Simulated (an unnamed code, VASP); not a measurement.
# One calculation of Cu, two programs

INCAR

```
SYSTEM = Cu
  PREC = Accurate
  ENCUT = 600
  EDIFF = 1E-7
  ISMEAR = -1
  SIGMA = 0.05
  LREAL = .FALSE.
  LASPH = .TRUE.
  NELM = 120
  ALGO = Normal
  ISIF = 3
  LWAVE = .FALSE.
  LCHARG = .FALSE.
  IBRION = 2
  NSW = 80
  EDIFFG = -0.01
  GGA_COMPAT = .FALSE.
  NELMIN = 4
```

The input KPOINTS:

```
regular mesh
0
G
  18 18 18
  0 0 0
```

Contents of POSCAR:

```
Cu
1.0
    0.0000000000      1.8074800000      1.8074800000
    1.8074800000      0.0000000000      1.8074800000
    1.8074800000      1.8074800000      0.0000000000
Cu
1
Direct
    0.0000000000      0.0000000000      0.0000000000
```

Input for the unnamed code:

```yaml
crystal:
  lattice:
    - [0.0, 1.80748, 1.80748]
    - [1.80748, 0.0, 1.80748]
    - [1.80748, 1.80748, 0.0]
  atoms:
    - { symbol: Cu, position: [0.0, 0.0, 0.0] }
basis:
  ecutwfc: 420
  xc_grid: 2
hamiltonian:
  xc: lda
  pseudopotentials: { kind: paw, paw: { folder: soft_1 } }
kpoints:
  mp_grid: { grid: [18, 18, 18] }
scf:
  occupations: { method: fermi_dirac, width: 0.05 }
  max_iter: 150
output:
  forces: true
  stress: true
relax:
  f_tol: 0.01
  max_steps: 60
  cell: {}
checkpoint:
  write: "../lda.run"
  compress: false
  write_wavefunctions: false
  write_every: 100000
```

Alike in both runs: task relaxation of cell and atoms; functional LDA; k mesh 18 × 18 × 18; occupations fermi-dirac, width 0.05 eV; no spin polarisation.

|  | VASP | unnamed code |
| --- | --- | --- |
| version | VASP 6.6.1 | unnamed code |
| potentials or method | VASP PAW LDA potentials, release 64 (Cu), cutoff 600 eV | plane-wave PAW DFT |
| valence electrons in the cell | 11 | 19 |

```tsv
	VASP	unnamed code	unnamed code less VASP
relaxed volume (Å³/atom)	10.95	10.89	-0.058
relaxed cell length with the largest relative difference (Å)	2.492	2.488	-0.0044
```

LDA's correlation is that of Perdew and Zunger in VASP and of Perdew and Wang (1992) in the unnamed code. VASP's potentials hold 11 valence electrons a cell and the unnamed code's 19, so a difference there can come from the potentials and not from the codes.

Cost of the runs:

- unnamed code: 4.4 s of wall time on 2 threads of an AMD EPYC 7R13 (Zen 3), started by `dft run input.yaml --threads 2 --pin off --max-ram 30146MiB --backend cpu --events-out ev --progress --plain --runs-dir out`.

Each time is that of a single run on a shared host, so it is rough. The unnamed code's time covers its whole relaxation, of 6 steps. The unnamed code was a development build. These times show the scale of the cost.
